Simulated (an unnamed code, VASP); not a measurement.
**GaN: VASP beside the unnamed code**

```xyz
2
Lattice="0.5493 2.5589 2.5589 2.5589 0.5493 2.5589 2.5589 2.5589 0.5493" Properties=species:S:1:pos:R:3 pbc="T T T"
Ga    0.0000    0.0000    0.0000
N     4.2504    4.2504    4.2504
```

Alike in both runs: task single point; functional r2SCAN; k mesh 12 × 12 × 12; occupations gaussian, width 0.05 eV; no spin polarisation.

|  | VASP | unnamed code |
| --- | --- | --- |
| version | VASP 6.6.1 | unnamed code |
| potentials or method | VASP PAW PBE potentials, release 64 (Ga_d, N), cutoff 520 eV | scalar-relativistic, plane waves, PAW |
| valence electrons in the cell | 18 | 18 |

|  | VASP | unnamed code | unnamed code less VASP |
| --- | --- | --- | --- |
| gap on the k mesh at the Fermi level (eV) | none | none | - |
| pressure (GPa) | 26.5 | 25.4 | -1.11 |
| traceless stress, the component that is largest in VASP (GPa) | -32.95 | -32.54 | +0.409 |
| rms of the force components (eV/Å) | 0.132 | 0.058 | -0.0745 |

VASP's potentials were made for PBE, not for r2SCAN. Atom by atom the forces differ by 0.074 eV/Å (rms over components). A gap of «none» marks a metal or a gap that the smearing closes.

Time and hardware:

|  | VASP | unnamed code |
| --- | --- | --- |
| wall time | not given | 26 s |
| run on | 1 core | 1 thread |
| processor | Intel Xeon Platinum 8559C (Emerald Rapids) | Intel Xeon at 2.5 GHz (Skylake/Cascade Lake) |
| launch command | `mpirun -np 1 vasp_std > vasp.out` | `dft run input.yaml --threads 1 --pin off --max-ram 2560MiB --backend cpu --events-out ev --progress --plain --runs-dir out` |

Each time is that of a single run on a host shared with other jobs, which can slow it. A run may also have computed things that aren't shown. The unnamed code was a development build.
